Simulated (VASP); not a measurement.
# CaTaO6 (R32) in VASP: single point with PBE

Aim: the single point of CaTaO6 with PBE.

Everything below comes from runs of VASP 6.6.1. Logs are shortened: lines on timing, memory, paths and dates and some standing lists are left out, and cuts for length are marked.

## Step 1: The cell of the first run

It takes space group R32 (No. 155, trigonal). The conventional cell has a = 6.391 Å, b = 6.391 Å, c = 7.590 Å, α = 90.00°, β = 90.00°, γ = 120.00°. Within 2.7 Å of Ca (site symmetry 32) lie 3 O at 2.07 Å. Within 3.0 Å of Ta (site symmetry 32) lie 12 O at 2.26 to 2.50 Å. Within 1.9 Å of O (site symmetry 2) lie 1 O at 1.43 Å. Within 1.9 Å of O (site symmetry 2) lie 1 O at 1.43 Å.

The cell was generated, and may not be a known phase.

## Step 2: Single point, PBE

INCAR reads:

```
  PREC = Accurate
  ENCUT = 600
  EDIFF = 1E-6
  ISMEAR = 0
  SIGMA = 0.2
  LREAL = F
  LASPH = T
  NELM = 120
  ALGO = Normal
  ISIF = 2
  LWAVE = F
  LCHARG = T
  GGA = PE
  LELF = T
  LVHAR = T
  NBANDS = 38
  GGA_COMPAT = F
```

KPOINTS reads:

```
Automatic mesh
0
Gamma
  4 4 4
```

POSCAR reads:

```
CaTaO6
1.0
    3.1956883614      1.8450315368      2.5300322483
   -3.1956883614      1.8450315368      2.5300322483
    0.0000000000     -3.6900630703      2.5300322507
Ca Ta O
1 1 6
Direct
    0.5000000000      0.5000000000      0.5000000000
    0.0000000000      0.0000000000      0.0000000000
    0.8239568555      0.1760431445      0.5000000000
    0.5000000000      0.8239568555      0.1760431445
    0.1760431445      0.5000000000      0.8239568555
    0.0472686831      0.9527313169      0.5000000000
    0.5000000000      0.0472686831      0.9527313169
    0.9527313169      0.5000000000      0.0472686831
```

Potentials or basis: VASP PAW PBE potentials, release 64 (Ca_sv, Ta_pv, O).

Command:

```console
cat potpaw_PBE.64/Ca_sv/POTCAR potpaw_PBE.64/Ta_pv/POTCAR potpaw_PBE.64/O/POTCAR > POTCAR
mpirun -np 1 vasp_std > vasp.out
```

OUTCAR:

```text
PREC = Accurate
   ENCUT = 600
   EDIFF = 1E-6
   ISMEAR = 0
   LREAL = F
   LASPH = T
   NELM = 120
   ISIF = 2
   GGA = PE

 ion  position               nearest neighbor table
   1  0.500  0.500  0.500-   4 2.07   5 2.07   3 2.07
   2  0.000  0.000  0.000-   6 2.26   6 2.26   8 2.26   7 2.26   8 2.26   7 2.26   3 2.50   3 2.50
                             4 2.50   5 2.50   4 2.50   5 2.50
   3  0.824  0.176  0.500-   6 1.43   1 2.07   2 2.50   2 2.50
   4  0.500  0.824  0.176-   7 1.43   1 2.07   2 2.50   2 2.50
   5  0.176  0.500  0.824-   8 1.43   1 2.07   2 2.50   2 2.50
   6  0.047  0.953  0.500-   3 1.43   2 2.26   2 2.26
   7  0.500  0.047  0.953-   4 1.43   2 2.26   2 2.26
   8  0.953  0.500  0.047-   5 1.43   2 2.26   2 2.26

  LATTYP: Found a trigonal (rhomboedric) cell.
 ALAT       =     4.4741064641
 COS(alpha) =    -0.0203430467

  Lattice vectors:

 A1 = (   3.1956883614,   1.8450315368,   2.5300322483)
 A2 = (  -3.1956883614,   1.8450315368,   2.5300322483)
 A3 = (   0.0000000000,  -3.6900630703,   2.5300322507)

Analysis of symmetry for initial positions (statically):
=====================================================================
 Subroutine PRICEL returns:
 Original cell was already a primitive cell.

 Routine SETGRP: Setting up the symmetry group for a
 trigonal (rhombohedral) supercell.

 Subroutine GETGRP returns: Found  6 space group operations
 (whereof  6 operations were pure point group operations)
 out of a pool of 12 trial point group operations.

The static configuration has the point symmetry D_3 .

Analysis of symmetry for dynamics (positions and initial velocities):
=====================================================================
 Subroutine PRICEL returns:
 Original cell was already a primitive cell.

 Routine SETGRP: Setting up the symmetry group for a
 trigonal (rhombohedral) supercell.

 Subroutine GETGRP returns: Found  6 space group operations
 (whereof  6 operations were pure point group operations)
 out of a pool of 12 trial point group operations.

The dynamic configuration has the point symmetry D_3 .

 Subroutine INISYM returns: Found  6 space group operations
 (whereof  6 operations are pure point group operations),
 and found     1 'primitive' translations

----------------------------------------------------------------------------------------

                                     Primitive cell

  volume of cell :      89.5046

  direct lattice vectors                    reciprocal lattice vectors
     3.195688361  1.845031537  2.530032248     0.156460813  0.090332693  0.131750626
    -3.195688361  1.845031537  2.530032248    -0.156460813  0.090332693  0.131750626
     0.000000000 -3.690063070  2.530032251     0.000000000 -0.180665385  0.131750626

  length of vectors
     4.474106464  4.474106464  4.474106464     0.223602793  0.223602793  0.223602793

  position of ions in fractional coordinates (direct lattice)
     0.500000000  0.500000000  0.500000000
     0.000000000  0.000000000  0.000000000
     0.823956856  0.176043144  0.500000000
     0.500000000  0.823956856  0.176043144
     0.176043144  0.500000000  0.823956856
     0.047268683  0.952731317  0.500000000
     0.500000000  0.047268683  0.952731317
     0.952731317  0.500000000  0.047268683

  ion indices of the primitive-cell ions
   primitive index   ion index
                 1           1
                 2           2
                 3           3
                 4           4
                 5           5
                 6           6
                 7           7
                 8           8

----------------------------------------------------------------------------------------

 KPOINTS: Automatic mesh

Automatic generation of k-mesh.
 Grid dimensions read from file:
 generate k-points for:    4    4    4

 Generating k-lattice:

  Cartesian coordinates                     Fractional coordinates (reciprocal lattice)
     0.039115203  0.022583173  0.032937657     0.250000000  0.000000000  0.000000000
    -0.039115203  0.022583173  0.032937657     0.000000000  0.250000000  0.000000000
     0.000000000 -0.045166346  0.032937657    -0.000000000 -0.000000000  0.250000000

  Length of vectors
     0.055900698  0.055900698  0.055900698

  Shift w.r.t. Gamma in fractional coordinates (k-lattice)
     0.000000000  0.000000000  0.000000000

 Subroutine IBZKPT returns following result:
 ===========================================

 Found     13 irreducible k-points:

 Following reciprocal coordinates:
            Coordinates               Weight
  0.000000  0.000000  0.000000      1.000000
  0.250000  0.000000  0.000000      6.000000
  0.500000  0.000000  0.000000      3.000000
  0.250000  0.250000  0.000000      6.000000
  0.500000  0.250000  0.000000     12.000000
 -0.250000  0.250000  0.000000      6.000000
  0.500000  0.500000  0.000000      3.000000
  0.250000  0.250000  0.250000      2.000000
  0.500000  0.250000  0.250000      6.000000
 -0.250000  0.250000  0.250000      6.000000
  0.500000  0.500000  0.250000      6.000000
 -0.250000  0.500000  0.250000      6.000000
  0.500000  0.500000  0.500000      1.000000
   k-points           NKPTS =     13   k-points in BZ     NKDIM =     13   number of bands    NBANDS=     38
   number of dos      NEDOS =    301   number of ions     NIONS =      8
   total plane-waves  NPLWV =  46656
   dimension x,y,z NGX =    36 NGY =   36 NGZ =   36
   dimension x,y,z NGXF=    72 NGYF=   72 NGZF=   72
   ions per type =               1   1   6
   NGX,Y,Z   is equivalent  to a cutoff of  13.38, 13.38, 13.38 a.u.
   NGXF,Y,Z  is equivalent  to a cutoff of  26.75, 26.75, 26.75 a.u.
 SYSTEM =  unknown system
   PREC   = accura    normal or accurate (medium, high low for compatibility)
   ISTART =      0    job   : 0-new  1-cont  2-samecut
   ICHARG =      2    charge: 1-file 2-atom 10-const
   ISPIN  =      1    spin polarized calculation?
   LNONCOLLINEAR =      F non collinear calculations
   LSORBIT =      F    spin-orbit coupling
   LASPH  =      T    aspherical Exc in radial PAW
   ENCUT  =  600.0 eV  44.10 Ry    6.64 a.u.   8.94  8.94  8.94*2*pi/ulx,y,z
   NELM   =    120;   NELMIN=  2; NELMDL= -5     # of ELM steps
   EDIFF  = 0.1E-05   stopping-criterion for ELM
   LREAL  =      F    real-space projection
   EDIFFG = 0.1E-04   stopping-criterion for IOM
   NSW    =      0    number of steps for IOM
   IBRION =     -1    ionic relax: 0-MD 1-quasi-New 2-CG
   NFREE  =      0    steps in history (QN), initial steepest desc. (CG)
   ISIF   =      2    stress and relaxation
   ISYM   =      2    0-nonsym 1-usesym 2-fastsym
   POTIM  = 0.5000    time-step for ionic-motion
   TEBEG  =    0.0;   TEEND  =   0.0 temperature during run
   PSTRESS=    0.0 pullay stress
   NELECT =      57.0000    total number of electrons
   NUPDOWN=      -1.0000    fix difference up-down
   EMIN   =  10.00;   EMAX   =-10.00  energy-range for DOS
   EFERMI =   0.00;   METHOD = LEGACY
   ISMEAR =     0;   SIGMA  =   0.20  broadening in eV -4-tet -1-fermi 0-gaus
   EFERMI_NEDOS =   21; number of points for ismear=-14 and -15
   IALGO  =     38    algorithm
   IMIX   =      4    mixing-type and parameters
     AMIX     =   0.40;   BMIX     =  1.00
     AMIX_MAG =   1.60;   BMIX_MAG =  1.00
  volume/ion in A,a.u.               =      11.19        75.50
  Fermi-wavevector in a.u.,A,eV,Ry     =   1.408482  2.661645 26.991528  1.983821
  Thomas-Fermi vector in A             =   2.530635
   LORBIT       =      0    0 simple, 1 ext, 2 COOP (PROOUT), +10 PAW based schemes
   GGA     = PE    functional components
   LHFCALC =     F    Hartree Fock is set to
   AEXX    =    0.0000 exact exchange contribution
   IVDW    =     0    specifies the selected vdW correction
   LEPSILON=     F    determine dielectric tensor
   LRPA    =     F    only Hartree local field effects (RPA)
 non-spin polarized calculation
 Gauss-broadening in eV      SIGMA  =   0.20
  energy-cutoff  :      600.00
  volume of cell :       89.50
 maximum number of plane-waves:      3022
   NGX = 17   NGY = 17   NGZ = 17

 number of electron      56.9999994 magnetization

 Free energy of the ion-electron system (eV)
  ---------------------------------------------------
  ext. energy  EPLUGINS =         0.00000000
  ---------------------------------------------------
  free energy    TOTEN  =       -50.43363171 eV

  energy without entropy =      -50.38775780  energy(sigma->0) =      -50.41069475

 E-fermi :   5.4238     XC(G=0): -10.9581

 val. band max:        5.3299495543   @ k =   0.5000   0.5000   0.0000
 cond. band min:       5.4437829481   @ k =  -0.2500   0.2500   0.2500
 fundamental gap:      0.1138333938
 Fermi energy:         5.4237985766

 k-point     1 :       0.0000    0.0000    0.0000
  band No.  band energies     occupation
      1     -35.6831      2.00000
      2     -32.0738      2.00000
      3     -32.0738      2.00000
      4     -31.7220      2.00000
      5     -19.3718      2.00000
      6     -18.7918      2.00000
[... 30 lines left out ...]
     37       8.9922      0.00000
     38       9.9239      0.00000

 k-point     2 :       0.2500    0.0000    0.0000
  band No.  band energies     occupation
      1     -35.6825      2.00000
      2     -32.0845      2.00000
      3     -32.0731      2.00000
      4     -31.7270      2.00000
      5     -19.3371      2.00000
      6     -18.8305      2.00000
[... 30 lines left out ...]
     37       8.8842      0.00000
     38       9.8393      0.00000
[... 408 lines left out ...]
     37       8.8318      0.00000
     38       9.8549      0.00000

 k-point    13 :       0.5000    0.5000    0.5000
  band No.  band energies     occupation
      1     -35.6793      2.00000
      2     -32.1035      2.00000
      3     -32.1035      2.00000
      4     -31.7526      2.00000
      5     -18.8283      2.00000
      6     -18.8283      2.00000
[... 30 lines left out ...]
     37       9.6399      0.00000
     38       9.9391      0.00000

------------------------ aborting loop because EDIFF is reached ----------------------------------------

  FORCE on cell =-STRESS in cart. coord.  units (eV):
  Direction    XX          YY          ZZ          XY          YZ          ZX
  --------------------------------------------------------------------------------------
  -------------------------------------------------------------------------------------
  Total        0.9998120      0.9998120     -0.3496263      0.0000000     -0.0000000     -0.0000000
  in kB       17.8971307     17.8971307     -6.2584847      0.0000000     -0.0000000     -0.0000000
  external PRESSURE =       9.8452589 kB  Pullay stress =       0.0000000 kB

 VOLUME and BASIS-vectors are now :
 -----------------------------------------------------------------------------
  energy-cutoff  :      600.00
  volume of cell :       89.50
      direct lattice vectors                 reciprocal lattice vectors
     3.195688361  1.845031537  2.530032248     0.156460813  0.090332693  0.131750626
    -3.195688361  1.845031537  2.530032248    -0.156460813  0.090332693  0.131750626
     0.000000000 -3.690063070  2.530032251     0.000000000 -0.180665385  0.131750626

 POSITION                                       TOTAL-FORCE (eV/Angst)
 -----------------------------------------------------------------------------------
      0.00000      0.00000      3.79505         0.000000     -0.000000     -0.000000
      0.00000      0.00000      0.00000         0.000000      0.000000     -0.000000
      2.07053      0.00000      3.79505        -0.194079     -0.000000     -0.000000
     -1.03527      1.79313      3.79505         0.097040     -0.168077      0.000000
     -1.03527     -1.79313      3.79505         0.097040      0.168077     -0.000000
     -2.89358      0.00000      3.79505         0.262280     -0.000000      0.000000
      1.44679     -2.50591      3.79505        -0.131140      0.227141     -0.000000
      1.44679      2.50591      3.79505        -0.131140     -0.227141      0.000000
 -----------------------------------------------------------------------------------
    total drift:                                0.000000     -0.000000      0.000000

  FREE ENERGIE OF THE ION-ELECTRON SYSTEM (eV)
  ---------------------------------------------------
  free  energy   TOTEN  =       -50.4336317080 eV

  energy  without entropy=      -50.3877577986  energy(sigma->0) =      -50.41069475
```

Wall time 86 s (1 thread of Intel Xeon 8481C, shared host); peak memory 0.23 GiB.

Results:

```yaml
Free_energy: -50.4336 eV
Pressure: 1.0 GPa
Largest_force: 0.262 eV/Å
Band_gap_on_the_k_mesh: zero (an odd number of electrons rules out a gap without spin polarisation)
```

Forces on the atoms (eV/Å):
```
Ca   0.000  0.000  0.000
Ta   0.000  0.000  0.000
O   -0.194  0.000  0.000
O    0.097 -0.168  0.000
O    0.097  0.168  0.000
O    0.262  0.000  0.000
O   -0.131  0.227  0.000
O   -0.131 -0.227  0.000
```

Levels at points of the mesh, in eV from the Fermi level:
```tsv
k point	band 25	band 26	band 27	band 28	band 29	band 30	band 31	band 32
(0.00, 0.00, 0.00)	-3.25	-3.25	-1.88	-1.18	-0.93	0.83	0.83	1.75
(0.50, 0.00, 0.00)	-3.23	-2.77	-2.31	-1.71	-0.17	0.71	0.91	1.78
(0.50, 0.50, 0.00)	-3.15	-2.47	-2.11	-1.70	-0.09	0.64	1.22	1.47
(0.50, 0.50, 0.50)	-2.85	-2.04	-2.04	-1.90	0.55	0.55	1.07	2.81
```

Caveat: spin-orbit coupling is left out, which moves the levels of the heavy elements; an odd number of electrons without spin polarisation forces a metal; a magnetic or distorted state may lie lower.

The gap in the log of VASP goes by the Fermi energy; the results here count the filled bands.